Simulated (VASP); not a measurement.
# SbS4 (I-42m) in VASP: further runs

The runs below take SbS4 through single point, with r2SCAN.

Everything below comes from runs of VASP 6.6.1. Logs are shortened: lines on timing, memory, paths and dates and some standing lists are left out, and cuts for length are marked.

### 1 The cell of the first run

The structure is tetragonal, space group I-42m (No. 121). The conventional cell has a = 4.315 Å, b = 4.315 Å, c = 12.711 Å, α = 90.00°, β = 90.00°, γ = 90.00°. Sb (site symmetry -42m) has 4 S at 2.36 Å within 3.1 Å. S (site symmetry m) has 1 Sb at 2.36 Å and 3 S at 2.74 to 3.07 Å within 3.1 Å.

### 2 Single point, r2SCAN (atoms taken out, then relaxed in part)

The input, POSCAR:

```
SbS4
1.0
   -2.1577006049      2.1577006049      6.3554795356
    2.1577006049     -2.1577006049      6.3554795356
    2.1577006049      2.1577006049     -6.3554795356
Sb S
1 4
Direct
    0.0000000000      0.0000000000      0.0000000000
    0.5941806929      0.1459685913      0.0000000000
    0.1459685913      0.5941806929      0.0000000000
    0.4058193071      0.4058193071      0.5517878984
    0.8540314087      0.8540314087      0.4482121016
```

The input, INCAR.step1:

```
SYSTEM = SbS4
PREC = Accurate
ENCUT = 520
ISMEAR = 0
SIGMA = 0.1
LREAL = .False.
LASPH = .True.
NELM = 100
NBANDS = 22
GGA = PE
ALGO = Normal
EDIFF = 1E-4
LWAVE = .True.
LCHARG = .False.
```

The input, INCAR.step2:

```
SYSTEM = SbS4
PREC = Accurate
ENCUT = 520
EDIFF = 1E-6
ISMEAR = 0
SIGMA = 0.1
LREAL = .False.
LASPH = .True.
NELM = 100
ALGO = Normal
ISIF = 2
LWAVE = .False.
LCHARG = .False.
METAGGA = R2SCAN
LMIXTAU = .True.
NBANDS = 22
ISTART = 1
```

The input, KPOINTS:

```
Automatic mesh
0
Gamma
  6 6 6
  0 0 0
```

Potentials or basis: VASP PAW PBE potentials, release 64 (Sb, S).

Launch:

```
cat potpaw_PBE.64/Sb/POTCAR potpaw_PBE.64/S/POTCAR > POTCAR
cp INCAR.step1 INCAR
mpirun -np 1 vasp_std > vasp.out
cp INCAR.step2 INCAR
mpirun -np 1 vasp_std > vasp.out
```

OUTCAR:

```text
SYSTEM = SbS4
   PREC = Accurate
   ENCUT = 520
   EDIFF = 1E-6
   ISMEAR = 0
   LREAL = .False.
   LASPH = .True.
   NELM = 100
   ISIF = 2
   METAGGA = R2SCAN
   ISTART = 1

 ion  position               nearest neighbor table
   1  0.000  0.000  0.000-   2 2.36   3 2.36   5 2.36   4 2.36
   2  0.594  0.146  0.000-   1 2.36   3 2.74
   3  0.146  0.594  0.000-   1 2.36   2 2.74
   4  0.406  0.406  0.552-   1 2.36   5 2.74
   5  0.854  0.854  0.448-   1 2.36   4 2.74

  LATTYP: Found a body centered tetragonal cell.
 ALAT       =     4.3154012098
 C/A-ratio  =     2.9454872104

  Lattice vectors:

 A1 = (  -2.1577006049,   2.1577006049,   6.3554795356)
 A2 = (   2.1577006049,  -2.1577006049,   6.3554795356)
 A3 = (   2.1577006049,   2.1577006049,  -6.3554795356)

Analysis of symmetry for initial positions (statically):
=====================================================================
 Subroutine PRICEL returns:
 Original cell was already a primitive cell.

 Routine SETGRP: Setting up the symmetry group for a
 body centered tetragonal supercell.

 Subroutine GETGRP returns: Found  8 space group operations
 (whereof  8 operations were pure point group operations)
 out of a pool of 16 trial point group operations.

The static configuration has the point symmetry D_2d.

Analysis of symmetry for dynamics (positions and initial velocities):
=====================================================================
 Subroutine PRICEL returns:
 Original cell was already a primitive cell.

 Routine SETGRP: Setting up the symmetry group for a
 body centered tetragonal supercell.

 Subroutine GETGRP returns: Found  8 space group operations
 (whereof  8 operations were pure point group operations)
 out of a pool of 16 trial point group operations.

The dynamic configuration has the point symmetry D_2d.

 Subroutine INISYM returns: Found  8 space group operations
 (whereof  8 operations are pure point group operations),
 and found     1 'primitive' translations

----------------------------------------------------------------------------------------

                                     Primitive cell

  volume of cell :     118.3561

  direct lattice vectors                    reciprocal lattice vectors
    -2.157700605  2.157700605  6.355479536     0.000000000  0.231728164  0.078672270
     2.157700605 -2.157700605  6.355479536     0.231728164  0.000000000  0.078672270
     2.157700605  2.157700605 -6.355479536     0.231728164  0.231728164  0.000000000

  length of vectors
     7.050068363  7.050068363  7.050068363     0.244718753  0.244718753  0.327713113

  position of ions in fractional coordinates (direct lattice)
     0.000000000  0.000000000  0.000000000
     0.594180693  0.145968591  0.000000000
     0.145968591  0.594180693  0.000000000
     0.405819307  0.405819307  0.551787898
     0.854031409  0.854031409  0.448212102

  ion indices of the primitive-cell ions
   primitive index   ion index
                 1           1
                 2           2
                 3           3
                 4           4
                 5           5

----------------------------------------------------------------------------------------

 KPOINTS: Automatic mesh

Automatic generation of k-mesh.
 Grid dimensions read from file:
 generate k-points for:    6    6    6

 Generating k-lattice:

  Cartesian coordinates                     Fractional coordinates (reciprocal lattice)
     0.000000000  0.038621361  0.013112045     0.166666667  0.000000000 -0.000000000
     0.038621361  0.000000000  0.013112045     0.000000000  0.166666667 -0.000000000
     0.038621361  0.038621361  0.000000000     0.000000000  0.000000000  0.166666667

  Length of vectors
     0.040786459  0.040786459  0.054618852

  Shift w.r.t. Gamma in fractional coordinates (k-lattice)
     0.000000000  0.000000000  0.000000000

 Subroutine IBZKPT returns following result:
 ===========================================

 Found     30 irreducible k-points:

 Following reciprocal coordinates:
            Coordinates               Weight
  0.000000  0.000000  0.000000      1.000000
  0.166667 -0.000000  0.000000      8.000000
  0.333333 -0.000000  0.000000      8.000000
  0.500000  0.000000  0.000000      4.000000
  0.166667  0.166667  0.000000      8.000000
  0.333333  0.166667  0.000000     16.000000
[... 16 lines left out ...]
 -0.333333 -0.333333  0.166667      8.000000
 -0.166667 -0.333333  0.166667      8.000000
 [... further k-points ...]
   k-points           NKPTS =     30   k-points in BZ     NKDIM =     30   number of bands    NBANDS=     22
   number of dos      NEDOS =    301   number of ions     NIONS =      5
   total plane-waves  NPLWV = 157464
   dimension x,y,z NGX =    54 NGY =   54 NGZ =   54
   dimension x,y,z NGXF=   108 NGYF=  108 NGZF=  108
   ions per type =               1   4
   NGX,Y,Z   is equivalent  to a cutoff of  12.73, 12.73, 12.73 a.u.
   NGXF,Y,Z  is equivalent  to a cutoff of  25.47, 25.47, 25.47 a.u.
 SYSTEM =  SbS4
   PREC   = accura    normal or accurate (medium, high low for compatibility)
   ISTART =      1    job   : 0-new  1-cont  2-samecut
   ICHARG =      0    charge: 1-file 2-atom 10-const
   ISPIN  =      1    spin polarized calculation?
   LNONCOLLINEAR =      F non collinear calculations
   LSORBIT =      F    spin-orbit coupling
   LASPH  =      T    aspherical Exc in radial PAW
   ENCUT  =  520.0 eV  38.22 Ry    6.18 a.u.  13.11 13.11 13.11*2*pi/ulx,y,z
   NELM   =    100;   NELMIN=  2; NELMDL=  0     # of ELM steps
   EDIFF  = 0.1E-05   stopping-criterion for ELM
   LREAL  =      F    real-space projection
   EDIFFG = 0.1E-04   stopping-criterion for IOM
   NSW    =      0    number of steps for IOM
   IBRION =     -1    ionic relax: 0-MD 1-quasi-New 2-CG
   NFREE  =      0    steps in history (QN), initial steepest desc. (CG)
   ISIF   =      2    stress and relaxation
   ISYM   =      2    0-nonsym 1-usesym 2-fastsym
   POTIM  = 0.5000    time-step for ionic-motion
   TEBEG  =    0.0;   TEEND  =   0.0 temperature during run
   PSTRESS=    0.0 pullay stress
   NELECT =      29.0000    total number of electrons
   NUPDOWN=      -1.0000    fix difference up-down
   EMIN   =  10.00;   EMAX   =-10.00  energy-range for DOS
   EFERMI =   0.00;   METHOD = LEGACY
   ISMEAR =     0;   SIGMA  =   0.10  broadening in eV -4-tet -1-fermi 0-gaus
   EFERMI_NEDOS =   21; number of points for ismear=-14 and -15
   IALGO  =     38    algorithm
   IMIX   =      4    mixing-type and parameters
     AMIX     =   0.40;   BMIX     =  1.00
     AMIX_MAG =   1.60;   BMIX_MAG =  1.00
  volume/ion in A,a.u.               =      23.67       159.74
  Fermi-wavevector in a.u.,A,eV,Ry     =   1.024418  1.935870 14.278397  1.049433
  Thomas-Fermi vector in A             =   2.158204
   LORBIT       =      0    0 simple, 1 ext, 2 COOP (PROOUT), +10 PAW based schemes
   METAGGA = R2SCAN    functional components
   LHFCALC =     F    Hartree Fock is set to
   AEXX    =    0.0000 exact exchange contribution
   IVDW    =     0    specifies the selected vdW correction
   LEPSILON=     F    determine dielectric tensor
   LRPA    =     F    only Hartree local field effects (RPA)
 non-spin polarized calculation
 Gauss-broadening in eV      SIGMA  =   0.10
  energy-cutoff  :      520.00
  volume of cell :      118.36
 maximum number of plane-waves:      3228
 NGX is ok and might be reduce to    54
   NGX = 27   NGY = 27   NGZ = 27

 number of electron      29.0000000 magnetization

 Free energy of the ion-electron system (eV)
  ---------------------------------------------------
  ext. energy  EPLUGINS =         0.00000000
  ---------------------------------------------------
  free energy    TOTEN  =       -55.03521889 eV

  energy without entropy =      -55.01835217  energy(sigma->0) =      -55.02678553

 E-fermi :   4.0901     XC(G=0):  -9.7421

 val. band max:        4.0770776533   @ k =   0.1667  -0.0000   0.0000
 cond. band min:       4.1031179191   @ k =  -0.3333   0.5000   0.3333
 fundamental gap:      0.0260402658
 Fermi energy:         4.0900760032

 k-point     1 :       0.0000    0.0000    0.0000
  band No.  band energies     occupation
      1     -11.4788      2.00000
      2      -9.8611      2.00000
      3      -7.6876      2.00000
      4      -7.6876      2.00000
      5      -5.1262      2.00000
      6      -1.3368      2.00000
[... 14 lines left out ...]
     21      10.3828      0.00000
     22      11.3739      0.00000

 k-point     2 :       0.1667   -0.0000    0.0000
  band No.  band energies     occupation
      1     -11.3144      2.00000
      2      -9.7535      2.00000
      3      -8.0753      2.00000
      4      -7.8830      2.00000
      5      -4.7838      2.00000
      6      -1.2237      2.00000
[... 14 lines left out ...]
     21      10.7756      0.00000
     22      10.9379      0.00000

 k-point     3 :       0.3333   -0.0000    0.0000
  band No.  band energies     occupation
      1     -10.8601      2.00000
      2      -9.4436      2.00000
      3      -8.8817      2.00000
      4      -8.3629      2.00000
      5      -4.0900      2.00000
      6      -0.9068      2.00000
[... 14 lines left out ...]
     21      11.1945      0.00000
     22      11.7553      0.00000

 k-point     4 :       0.5000    0.0000    0.0000
  band No.  band energies     occupation
      1     -10.4390      2.00000
      2      -9.4615      2.00000
      3      -9.0484      2.00000
      4      -8.8313      2.00000
      5      -3.6708      2.00000
      6      -0.8308      2.00000
[... 14 lines left out ...]
     21      11.8590      0.00000
     22      12.3765      0.00000

 k-point     5 :       0.1667    0.1667    0.0000
  band No.  band energies     occupation
      1     -11.1423      2.00000
      2      -9.6881      2.00000
      3      -8.3297      2.00000
      4      -8.0105      2.00000
      5      -4.6054      2.00000
      6      -1.1990      2.00000
[... 14 lines left out ...]
     21      10.8131      0.00000
     22      11.1765      0.00000

 k-point     6 :       0.3333    0.1667    0.0000
  band No.  band energies     occupation
      1     -10.7123      2.00000
      2      -9.4191      2.00000
      3      -8.9243      2.00000
      4      -8.3842      2.00000
      5      -4.2490      2.00000
      6      -0.9421      2.00000
[... 14 lines left out ...]
     21      11.4104      0.00000
     22      11.9540      0.00000

 k-point     7 :       0.5000    0.1667    0.0000
  band No.  band energies     occupation
      1     -10.3696      2.00000
      2      -9.3839      2.00000
      3      -9.0009      2.00000
      4      -8.8016      2.00000
      5      -4.0739      2.00000
      6      -1.2003      2.00000
[... 324 lines left out ...]
      6      -1.6053      2.00000
[... 14 lines left out ...]
     21      11.9735      0.00000
     22      12.1131      0.00000

 k-point    21 :      -0.3333    0.5000    0.1667
  band No.  band energies     occupation
      1     -10.6550      2.00000
      2      -9.5277      2.00000
      3      -8.9398      2.00000
      4      -8.3580      2.00000
      5      -4.1214      2.00000
      6      -0.9110      2.00000
[... 14 lines left out ...]
     21      11.3546      0.00000
     22      11.8481      0.00000

 k-point    22 :      -0.1667    0.5000    0.1667
  band No.  band energies     occupation
      1     -10.7928      2.00000
      2      -9.5815      2.00000
      3      -8.9163      2.00000
      4      -8.3004      2.00000
      5      -3.9205      2.00000
      6      -0.9317      2.00000
[... 14 lines left out ...]
     21      11.0982      0.00000
     22      11.9844      0.00000

 k-point    23 :      -0.3333   -0.3333    0.1667
  band No.  band energies     occupation
      1     -11.0666      2.00000
      2      -9.8369      2.00000
      3      -8.3258      2.00000
      4      -8.0134      2.00000
      5      -4.4018      2.00000
      6      -1.1572      2.00000
[... 14 lines left out ...]
     21      10.7348      0.00000
     22      11.3998      0.00000

 k-point    24 :      -0.1667   -0.3333    0.1667
  band No.  band energies     occupation
      1     -11.2512      2.00000
      2      -9.8852      2.00000
      3      -8.0891      2.00000
      4      -7.8654      2.00000
      5      -4.6018      2.00000
      6      -1.2428      2.00000
[... 14 lines left out ...]
     21      10.6802      0.00000
     22      11.1129      0.00000

 [... further k-points ...]
[... 5 lines left out ...]
  --------------------------------------------------------------------------------------
  -------------------------------------------------------------------------------------
  Total        0.0175071      0.0175071     -0.0257589      0.0000000     -0.0000000      0.0000000
  in kB        0.2369920      0.2369920     -0.3486965      0.0000000     -0.0000000      0.0000000
  external PRESSURE =       0.0417625 kB  Pullay stress =       0.0000000 kB

 VOLUME and BASIS-vectors are now :
 -----------------------------------------------------------------------------
  energy-cutoff  :      520.00
  volume of cell :      118.36
      direct lattice vectors                 reciprocal lattice vectors
    -2.157700605  2.157700605  6.355479536     0.000000000  0.231728164  0.078672270
     2.157700605 -2.157700605  6.355479536     0.231728164  0.000000000  0.078672270
     2.157700605  2.157700605 -6.355479536     0.231728164  0.231728164  0.000000000

 POSITION                                       TOTAL-FORCE (eV/Angst)
 -----------------------------------------------------------------------------------
      0.00000      0.00000      0.00000         0.000000      0.000000     -0.000000
     -0.96711      0.96711      4.70400         0.017926     -0.017926      0.011255
      0.96711     -0.96711      4.70400        -0.017926      0.017926      0.011255
      1.19059      1.19059      1.65148         0.017926      0.017926     -0.011255
      0.96711      0.96711      8.00696        -0.017926     -0.017926     -0.011255
 -----------------------------------------------------------------------------------
    total drift:                               -0.000001     -0.000001     -0.000001

  FREE ENERGIE OF THE ION-ELECTRON SYSTEM (eV)
  ---------------------------------------------------
  free  energy   TOTEN  =       -55.0352188925 eV

  energy  without entropy=      -55.0183521709  energy(sigma->0) =      -55.02678553
```

Run time: 9.2 min. Hardware: 1 thread of Intel Xeon 6975P-C (Granite Rapids), shared host; peak memory 0.41 GiB.

What came out:

* Free energy: -55.0352 eV
* Pressure: 0.0 GPa
* Largest force: 0.028 eV/Å
* Band gap on the k mesh: zero (an odd number of electrons rules out a gap without spin polarisation)

Forces in eV/Å, atoms in the order of the input:
```
Sb   0.000  0.000  0.000
S    0.018 -0.018  0.011
S   -0.018  0.018  0.011
S    0.018  0.018 -0.011
S   -0.018 -0.018 -0.011
```

Caveat: the cell differs from its parent crystal (atoms taken out, then relaxed in part); the PAW data sets were made with another functional, which shifts forces and pressure a little; spin-orbit coupling is left out, which moves the levels of the heavy elements; an odd number of electrons without spin polarisation forces a metal; a magnetic or distorted state may lie lower.

### 3 Single point, r2SCAN (atoms taken out, then relaxed in part)

POSCAR is that of step 2.

INCAR.step1 is that of step 2.

INCAR.step2 is that of step 2.

KPOINTS is that of step 2.

Potentials or basis: VASP PAW PBE potentials, release 64 (Sb, S).

Launch:

```
cat potpaw_PBE.64/Sb/POTCAR potpaw_PBE.64/S/POTCAR > POTCAR
cp INCAR.step1 INCAR
mpirun -np 1 vasp_std > vasp.out
cp INCAR.step2 INCAR
mpirun -np 1 vasp_std > vasp.out
```

Wall time 5.8 min (1 thread of Intel Xeon 6975P-C (Granite Rapids), shared host); peak memory 0.45 GiB.

It converged, with:

- Free energy: -55.0352 eV
- Pressure: 0.0 GPa
- Largest force: 0.028 eV/Å
- Band gap on the k mesh: zero (an odd number of electrons rules out a gap without spin polarisation)

Forces in eV/Å, atoms in the order of the input:
```
Sb   0.000  0.000  0.000
S    0.018 -0.018  0.011
S   -0.018  0.018  0.011
S    0.018  0.018 -0.011
S   -0.018 -0.018 -0.011
```

Levels at points of the mesh, in eV from the Fermi level:
```csv
k point,band 10,band 11,band 12,band 13,band 14,band 15,band 16,band 17,band 18,band 19
"(0.00, 0.00, 0.00)",-3.06,-3.06,-1.42,-0.03,-0.03,0.72,0.72,0.80,3.39,3.39
"(0.50, 0.00, 0.00)",-2.39,-2.32,-2.02,-1.77,-1.72,-1.11,-1.02,2.65,3.70,3.96
"(0.50, 0.50, 0.00)",-3.02,-2.53,-2.34,0.90,0.92,0.98,1.23,1.27,3.16,4.38
"(0.50, 0.50, 0.50)",-2.97,-2.97,-2.80,0.22,0.22,0.45,0.45,1.13,2.77,2.77
```

Caveat: the cell differs from its parent crystal (atoms taken out, then relaxed in part); the PAW data sets were made with another functional, which shifts forces and pressure a little; spin-orbit coupling is left out, which moves the levels of the heavy elements; an odd number of electrons without spin polarisation forces a metal; a magnetic or distorted state may lie lower.

(Continued in part 2 of 2.)

The gap in the log of VASP goes by the Fermi energy; the results here count the filled bands.